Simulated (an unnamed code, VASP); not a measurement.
## Be3As2 in VASP and in the unnamed code

```xyz
5
Lattice="1.7437 1.0067 6.4928 -1.7437 1.0067 6.4928 0.0000 -2.0134 6.4928" Properties=species:S:1:pos:R:3 pbc="T T T"
Be    0.0000    0.0000    0.0000
Be    0.0000    0.0000    3.9699
Be    0.0000    0.0000   15.5086
As    0.0000    0.0000    7.9678
As    0.0000    0.0000   11.5107
```

Alike in both runs: functional PBE; k mesh 6 × 6 × 6; occupations gaussian, width 0.1 eV; no spin polarisation.

The unnamed code relaxed the structure, and its values are those at the end. VASP's run is a single point on that final structure, the one shown.

|  | VASP | unnamed code |
| --- | --- | --- |
| version | VASP 6.6.1 | unnamed code |
| potentials or method | VASP PAW PBE potentials, release 64 (Be, As) | scalar-relativistic, plane waves, PAW |
| plane-wave cutoff (eV) | 520 | 420 |
| valence electrons in the cell | 16 | 36 |

The unnamed code gave:

| Item | Value |
| --- | --- |
| gap on the k mesh at the Fermi level (eV) | none |
| pressure (GPa) | 0.1 |
| rms of the force components (eV/Å) | 0.011 |

Problem. Estimate VASP's values.

Solution. gap on the k mesh at the Fermi level (eV): none; pressure (GPa): 0.4; rms of the force components (eV/Å): 0.010.

A gap of «none» marks a metal or a gap that the smearing closes. VASP's potentials hold 16 valence electrons a cell and the unnamed code's 36, so a difference there can come from the potentials and not from the codes.

How long it took:

|  | VASP | unnamed code |
| --- | --- | --- |
| wall time | not given | 25 s |
| run on | 1 core | 1 thread |
| processor | Intel Xeon 6975P-C (Granite Rapids) | Arm Neoverse V1 |
| launch command | `mpirun -np 1 vasp_std > vasp.out` | `dft run input.yaml --threads 1 --pin off --max-ram 2560MiB --backend cpu --events-out ev --progress --plain --runs-dir out` |

Each time is that of a single run on a shared host, so it is rough. The unnamed code's time covers its whole relaxation, of 8 steps. The unnamed code was a development build. These times show the scale of the cost.
